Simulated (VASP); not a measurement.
ZrS, 2 atoms in the cell. It takes space group Fmmm (No. 69, orthorhombic). The conventional cell has a = 4.917 Å, b = 5.055 Å, c = 5.528 Å, α = 90.00°, β = 90.00°, γ = 90.00°. Within 3.2 Å of Zr (site symmetry mmm) lie 6 S at 2.46 to 2.76 Å. Within 3.2 Å of S (site symmetry mmm) lie 6 Zr at 2.46 to 2.76 Å.  This cell differs from its parent crystal: strain +e along x and -e along y -0.0133, strain +e along z and -e/2 along x and y +0.0700.

- Program: VASP 6.6.1
- Task: single point
- Functional: PBEsol
- Potentials or basis: VASP PAW PBE potentials, release 64 (Zr_sv, S)
- Cutoff: 520 eV
- k mesh: 16 × 16 × 16
- Occupations: gaussian, width 0.15 eV
- Spin: no spin polarisation
- Dipole correction: no
- Further INCAR settings: ALGO = Normal; EDIFF = 1e-06; NBANDS = 16

Potentials or basis: VASP PAW PBE potentials, release 64 (Zr_sv, S).

Command:

```console
$ cat potpaw_PBE.64/Zr_sv/POTCAR potpaw_PBE.64/S/POTCAR > POTCAR
$ mpirun -np 1 vasp_std > vasp.out
```

Hardware: 1 thread of Intel(R) Xeon(R) Platinum 8259CL CPU @ 2.50GHz (Skylake/Cascade Lake), on a shared host.

Question: How long does it take, and how much memory?

Answer: It took 6.2 min on 1 thread of Intel(R) Xeon(R) Platinum 8259CL CPU @ 2.50GHz (Skylake/Cascade Lake), on a shared host, peak memory 0.43 GiB. Counts: scf iterations 12, k points 621.
